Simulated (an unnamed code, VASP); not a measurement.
Two plane-wave programs on BN

The input INCAR:

```
PREC = Accurate
ENCUT = 520
EDIFF = 1E-7
ISMEAR = 0
SIGMA = 0.05
LREAL = False
LASPH = True
NELM = 80
ALGO = Normal
ISIF = 2
LWAVE = False
LCHARG = False
GGA = PE
NBANDS = 16
```

The input KPOINTS:

```
Automatic mesh
0
Gamma
  12 12 4
```

File POSCAR:

```
BN
1.0
    2.5039917043      0.0000000000      0.0000000000
   -1.2519958522      2.1685204268      0.0000000000
    0.0000000000      0.0000000000      6.6612000000
B N
2 2
Direct
    0.2481104233      0.7358382540      0.2500000000
    0.6666666667      0.3333333333      0.7500000000
    0.3333333333      0.6666666667      0.7500000000
    0.6666666667      0.3333333333      0.2500000000
```

Input for the unnamed code:

```yaml
crystal:
  lattice:
    - [2.5039917043, 0.0, 0.0]
    - [-1.2519958522, 2.1685204268, 0.0]
    - [0.0, 0.0, 6.6612]
  atoms:
    - { symbol: B, position: [0.2481104233, 0.735838254, 0.25] }
    - { symbol: B, position: [0.6666666667, 0.3333333333, 0.75] }
    - { symbol: "N", position: [0.3333333333, 0.6666666667, 0.75] }
    - { symbol: "N", position: [0.6666666667, 0.3333333333, 0.25] }
basis:
  ecutwfc: 420
kpoints:
  mp_grid: { grid: [12, 12, 4] }
hamiltonian:
  xc: pbe
scf:
  occupations: { method: gaussian, width: 0.05 }
output:
  forces: true
  stress: true
  eigenvalues: true
```

Alike in both runs: task single point; functional PBE; k mesh 12 × 12 × 4; occupations gaussian, width 0.05 eV; no spin polarisation.

|  | VASP | unnamed code |
| --- | --- | --- |
| version | VASP 6.6.1 | unnamed code |
| potentials or method | VASP PAW PBE potentials, release 64 (B, N) | scalar-relativistic, plane waves, PAW |
| plane-wave cutoff (eV) | 520 | 420 |
| valence electrons in the cell | 16 | 16 |

The unnamed code gave:

| Quantity | Value |
| --- | --- |
| gap on the k mesh at the Fermi level (eV) | 1.82 |
| least direct gap on the mesh (eV) | 3.30 |
| pressure (GPa) | 17.4 |
| traceless stress, the component that is largest in VASP (GPa) | -14.64 |
| rms of the force components (eV/Å) | 2.705 |

Question: Estimate VASP's values.

Answer: gap on the k mesh at the Fermi level (eV): 1.81; least direct gap on the mesh (eV): 3.29; pressure (GPa): 17.3; traceless stress, the component that is largest in VASP (GPa): -14.66; rms of the force components (eV/Å): 2.692.

Atom by atom the forces differ by 0.014 eV/Å (rms over components).

How long it took:

- unnamed code: 10 s of wall time on 1 thread of an AMD EPYC 7R43 (Zen 3), started by `dft run input.yaml --threads 1 --pin off --max-ram 2560MiB --backend cpu --events-out ev --progress --plain --runs-dir out`.

Each time is that of a single run on a host shared with other jobs, which can slow it. A run may also have computed things that aren't shown. The unnamed code was a development build.
